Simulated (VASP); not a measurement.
# AlN in VASP: further runs

AlN is run at these levels: PBE+D3(BJ); tasks: single point.

Program: VASP 6.6.1. These are calculated values, not measurements. Logs are shortened: lines on timing, memory, paths and dates and some standing lists are left out, and cuts for length are marked.

**1. The cell of the first run**

The cell holds a slab with vacuum, 4 atoms: a = 3.121 Å, b = 3.121 Å, c = 17.500 Å, α = 90.00°, β = 90.00°, γ = 120.00°.

**2. Single point, PBE+D3(BJ) (layers slid over each other)**

File INCAR:

```
PREC = Accurate
ENCUT = 520
EDIFF = 1E-6
ISMEAR = 0
SIGMA = 0.05
LREAL = F
LASPH = T
NELM = 120
ALGO = Normal
ISIF = 2
LWAVE = F
LCHARG = F
LDIPOL = T
IDIPOL = 3
DIPOL = 0.5 0.5 0.380
GGA = PE
IVDW = 12
NBANDS = 16
GGA_COMPAT = F
NELMDL = -8
```

File KPOINTS:

```
Automatic mesh
0
Gamma
  9 9 1
```

File POSCAR:

```
AlN
1.0
    3.1210849907      0.0000000000      0.0000000000
   -1.5605424954      2.7029388893      0.0000000000
    0.0000000000      0.0000000000     17.5000000000
Al N
2 2
Direct
    0.3333333333      0.6666666667      0.2571428571
    1.1111111111     -0.1111111111      0.5028571429
    0.6666666667      0.3333333333      0.2571428571
    0.7777777778      0.2222222222      0.5028571429
```

Potentials or basis: VASP PAW PBE potentials, release 64 (Al, N).

Command:

```sh
> cat potpaw_PBE.64/Al/POTCAR potpaw_PBE.64/N/POTCAR > POTCAR
> mpirun -np 1 vasp_std > vasp.out
```

OUTCAR:

```text
PREC = Accurate
   ENCUT = 520
   EDIFF = 1E-6
   ISMEAR = 0
   LREAL = F
   LASPH = T
   NELM = 120
   ISIF = 2
   GGA = PE
   IVDW = 12
   NELMDL = -8
 IVDW          = 12

 ion  position               nearest neighbor table
   1  0.333  0.667  0.257-   3 1.80   3 1.80   3 1.80
   2  0.111  0.889  0.503-   4 1.80   4 1.80   4 1.80
   3  0.667  0.333  0.257-   1 1.80   1 1.80   1 1.80
   4  0.778  0.222  0.503-   2 1.80   2 1.80   2 1.80

  LATTYP: Found a hexagonal cell.
 ALAT       =     3.1210849907
 C/A-ratio  =     5.6070244970

  Lattice vectors:

 A1 = (   3.1210849907,   0.0000000000,   0.0000000000)
 A2 = (  -1.5605424954,   2.7029388893,   0.0000000000)
 A3 = (   0.0000000000,   0.0000000000,  17.5000000000)

Analysis of symmetry for initial positions (statically):
=====================================================================
 Subroutine PRICEL returns:
 Original cell was already a primitive cell.

 Routine SETGRP: Setting up the symmetry group for a
 hexagonal supercell.

 Subroutine GETGRP returns: Found  4 space group operations
 (whereof  2 operations were pure point group operations)
 out of a pool of 24 trial point group operations.

The static configuration has the point symmetry C_1h.
 The point group associated with its full space group is C_2h.

Analysis of symmetry for dynamics (positions and initial velocities):
=====================================================================
 Subroutine PRICEL returns:
 Original cell was already a primitive cell.

 Routine SETGRP: Setting up the symmetry group for a
 hexagonal supercell.

 Subroutine GETGRP returns: Found  4 space group operations
 (whereof  2 operations were pure point group operations)
 out of a pool of 24 trial point group operations.

The dynamic configuration has the point symmetry C_1h.
 The point group associated with its full space group is C_2h.

 Subroutine INISYM returns: Found  4 space group operations
 (whereof  2 operations are pure point group operations),
 and found     1 'primitive' translations

----------------------------------------------------------------------------------------

                                     Primitive cell

  volume of cell :     147.6318

  direct lattice vectors                    reciprocal lattice vectors
     3.121084991  0.000000000  0.000000000     0.320401400  0.184983834  0.000000000
    -1.560542495  2.702938889  0.000000000     0.000000000  0.369967669  0.000000000
     0.000000000  0.000000000 17.500000000     0.000000000  0.000000000  0.057142857

  length of vectors
     3.121084991  3.121084991 17.500000000     0.369967669  0.369967669  0.057142857

  position of ions in fractional coordinates (direct lattice)
     0.333333333  0.666666667  0.257142857
     0.111111111  0.888888889  0.502857143
     0.666666667  0.333333333  0.257142857
     0.777777778  0.222222222  0.502857143

  ion indices of the primitive-cell ions
   primitive index   ion index
                 1           1
                 2           2
                 3           3
                 4           4

----------------------------------------------------------------------------------------

 KPOINTS: Automatic mesh

Automatic generation of k-mesh.
 Grid dimensions read from file:
 generate k-points for:    9    9    1

 Generating k-lattice:

  Cartesian coordinates                     Fractional coordinates (reciprocal lattice)
     0.035600156  0.020553759  0.000000000     0.111111111  0.000000000  0.000000000
     0.000000000  0.041107519  0.000000000     0.000000000  0.111111111  0.000000000
     0.000000000  0.000000000  0.057142857     0.000000000  0.000000000  1.000000000

  Length of vectors
     0.041107519  0.041107519  0.057142857

  Shift w.r.t. Gamma in fractional coordinates (k-lattice)
     0.000000000  0.000000000  0.000000000

 Subroutine IBZKPT returns following result:
 ===========================================

 Found     25 irreducible k-points:

 Following reciprocal coordinates:
            Coordinates               Weight
  0.000000  0.000000  0.000000      1.000000
  0.111111 -0.000000  0.000000      4.000000
 -0.111111  0.111111  0.000000      2.000000
  0.222222  0.000000  0.000000      4.000000
 -0.222222  0.222222  0.000000      2.000000
  0.333333  0.000000  0.000000      4.000000
[... 16 lines left out ...]
 -0.222222 -0.444444  0.000000      4.000000
  0.444444  0.333333  0.000000      4.000000
   k-points           NKPTS =     25   k-points in BZ     NKDIM =     25   number of bands    NBANDS=     16
   number of dos      NEDOS =    301   number of ions     NIONS =      4
   total plane-waves  NPLWV =  80640
   dimension x,y,z NGX =    24 NGY =   24 NGZ =  140
   dimension x,y,z NGXF=    48 NGYF=   48 NGZF=  280
   ions per type =               2   2
   NGX,Y,Z   is equivalent  to a cutoff of  12.78, 12.78, 13.30 a.u.
   NGXF,Y,Z  is equivalent  to a cutoff of  25.57, 25.57, 26.60 a.u.
 SYSTEM =  unknown system
   PREC   = accura    normal or accurate (medium, high low for compatibility)
   ISTART =      0    job   : 0-new  1-cont  2-samecut
   ICHARG =      2    charge: 1-file 2-atom 10-const
   ISPIN  =      1    spin polarized calculation?
   LNONCOLLINEAR =      F non collinear calculations
   LSORBIT =      F    spin-orbit coupling
   LASPH  =      T    aspherical Exc in radial PAW
   ENCUT  =  520.0 eV  38.22 Ry    6.18 a.u.   5.80  5.80 32.54*2*pi/ulx,y,z
   NELM   =    120;   NELMIN=  2; NELMDL= -8     # of ELM steps
   EDIFF  = 0.1E-05   stopping-criterion for ELM
   LREAL  =      F    real-space projection
   EDIFFG = 0.1E-04   stopping-criterion for IOM
   NSW    =      0    number of steps for IOM
   IBRION =     -1    ionic relax: 0-MD 1-quasi-New 2-CG
   NFREE  =      0    steps in history (QN), initial steepest desc. (CG)
   ISIF   =      2    stress and relaxation
   ISYM   =      2    0-nonsym 1-usesym 2-fastsym
   POTIM  = 0.5000    time-step for ionic-motion
   TEBEG  =    0.0;   TEEND  =   0.0 temperature during run
   PSTRESS=    0.0 pullay stress
   NELECT =      16.0000    total number of electrons
   NUPDOWN=      -1.0000    fix difference up-down
   EMIN   =  10.00;   EMAX   =-10.00  energy-range for DOS
   EFERMI =   0.00;   METHOD = LEGACY
   ISMEAR =     0;   SIGMA  =   0.05  broadening in eV -4-tet -1-fermi 0-gaus
   EFERMI_NEDOS =   21; number of points for ismear=-14 and -15
   IALGO  =     38    algorithm
   IMIX   =      4    mixing-type and parameters
     AMIX     =   0.40;   BMIX     =  1.00
     AMIX_MAG =   1.60;   BMIX_MAG =  1.00
  volume/ion in A,a.u.               =      36.91       249.07
  Fermi-wavevector in a.u.,A,eV,Ry     =   0.780527  1.474983  8.288984  0.609223
  Thomas-Fermi vector in A             =   1.883857
   LORBIT       =      0    0 simple, 1 ext, 2 COOP (PROOUT), +10 PAW based schemes
   GGA     = PE    functional components
   LHFCALC =     F    Hartree Fock is set to
   AEXX    =    0.0000 exact exchange contribution
   IVDW    =    12    specifies the selected vdW correction
   LEPSILON=     F    determine dielectric tensor
   LRPA    =     F    only Hartree local field effects (RPA)
 non-spin polarized calculation
 Gauss-broadening in eV      SIGMA  =   0.05
  energy-cutoff  :      520.00
  volume of cell :      147.63
 maximum number of plane-waves:      4006
   NGX = 11   NGY = 11   NGZ = 65

 dipolmoment           0.000000      0.000000      0.000108 electrons x Angstroem

 number of electron      16.0000000 magnetization

 dipolmoment           0.000000      0.000000     -0.000000 electrons x Angstroem

 Free energy of the ion-electron system (eV)
  ---------------------------------------------------
  ext. energy  EPLUGINS =         0.00000000
  ---------------------------------------------------
  free energy    TOTEN  =       -27.74234160 eV

  energy without entropy =      -27.74234160  energy(sigma->0) =      -27.74234160

 E-fermi :  -1.7404     XC(G=0):  -4.3328

 val. band max:       -2.0179970774   @ k =   0.3333   0.3333   0.0000
 cond. band min:       0.4342341103   @ k =   0.0000   0.0000   0.0000
 fundamental gap:      2.4522311877
 Fermi energy:        -1.7404297166

 k-point     1 :       0.0000    0.0000    0.0000
  band No.  band energies     occupation
      1     -15.8114      2.00000
      2     -15.7813      2.00000
      3      -4.6466      2.00000
      4      -4.0981      2.00000
      5      -2.8113      2.00000
      6      -2.8083      2.00000
[... 8 lines left out ...]
     15       6.0908      0.00000
     16       8.1562      0.00000

 k-point     2 :       0.1111   -0.0000    0.0000
  band No.  band energies     occupation
      1     -15.6788      2.00000
      2     -15.6498      2.00000
      3      -4.4717      2.00000
      4      -3.9435      2.00000
      5      -3.4664      2.00000
      6      -3.4266      2.00000
[... 8 lines left out ...]
     15       6.1974      0.00000
     16       8.2595      0.00000

 k-point     3 :      -0.1111    0.1111    0.0000
  band No.  band energies     occupation
      1     -15.6788      2.00000
      2     -15.6498      2.00000
      3      -4.4718      2.00000
      4      -3.9436      2.00000
      5      -3.4623      2.00000
      6      -3.4283      2.00000
[... 8 lines left out ...]
     15       6.1910      0.00000
     16       8.2553      0.00000
[... 362 lines left out ...]
 k-point    23 :      -0.2222   -0.4444    0.0000
  band No.  band energies     occupation
      1     -14.3153      2.00000
      2     -14.3026      2.00000
      3      -6.4154      2.00000
      4      -6.3592      2.00000
      5      -4.8843      2.00000
      6      -4.8505      2.00000
[... 8 lines left out ...]
     15       7.3156      0.00000
     16       7.6326      0.00000

 k-point    24 :       0.4444    0.3333    0.0000
  band No.  band energies     occupation
      1     -14.3152      2.00000
      2     -14.3030      2.00000
      3      -6.4058      2.00000
      4      -6.3662      2.00000
      5      -4.8865      2.00000
      6      -4.8501      2.00000
[... 8 lines left out ...]
     15       7.4426      0.00000
     16       7.6283      0.00000

 [... further k-points ...]

------------------------ aborting loop because EDIFF is reached ----------------------------------------

 vacuum level on the upper side and lower side of the slab       (xc-potential included)        -0.107        -0.107

 Edisp (eV)   -0.47003

 E8    (eV) :    -0.1869

  FORCE on cell =-STRESS in cart. coord.  units (eV):
  Direction    XX          YY          ZZ          XY          YZ          ZX
  --------------------------------------------------------------------------------------
  -------------------------------------------------------------------------------------
  Total      -0.10590    -0.14146    -0.32837    -0.03080    -0.01293     0.02239
  in kB      -1.14925    -1.53517    -3.56363    -0.33422    -0.14031     0.24302
  external pressure =       -2.08 kB  Pullay stress =        0.00 kB

 VOLUME and BASIS-vectors are now :
 -----------------------------------------------------------------------------
  energy-cutoff  :      520.00
  volume of cell :      147.63
      direct lattice vectors                 reciprocal lattice vectors
     3.121084991  0.000000000  0.000000000     0.320401400  0.184983834  0.000000000
    -1.560542495  2.702938889  0.000000000     0.000000000  0.369967669  0.000000000
     0.000000000  0.000000000 17.500000000     0.000000000  0.000000000  0.057142857

 POSITION                                       TOTAL-FORCE (eV/Angst)
 -----------------------------------------------------------------------------------
     -0.00000      1.80196      4.50000         0.005036     -0.002908      0.073272
     -1.04036      2.40261      8.80000        -0.005036      0.002908     -0.073272
      1.56054      0.90098      4.50000        -0.010260      0.005924     -0.004622
      2.08072      0.60065      8.80000         0.010260     -0.005924      0.004622
 -----------------------------------------------------------------------------------
    total drift:                               -0.000002      0.000001      0.000011

  FREE ENERGIE OF THE ION-ELECTRON SYSTEM (eV)
  ---------------------------------------------------
  free  energy   TOTEN  =       -28.2123699410 eV

  energy  without entropy=      -28.2123699410  energy(sigma->0) =      -28.21236994

 vacuum level on the upper side and lower side of the slab         3.139         3.140
```

It took 3.1 min on 1 thread of Intel Xeon 8481C, shared host; peak memory 0.28 GiB.

What came out:

* Free energy: -28.2124 eV
* Largest force: 0.074 eV/Å
* Band gap on the k mesh: 2.45 eV (least direct gap 3.24 eV)
* Dispersion energy per atom: -0.118 eV

Forces on the atoms (eV/Å):
```
Al   0.005 -0.003  0.073
Al  -0.005  0.003 -0.073
N   -0.010  0.006 -0.005
N    0.010 -0.006  0.005
```

Caveat: the cell differs from its parent crystal (layers slid over each other).

(Continued in part 2 of 2.)
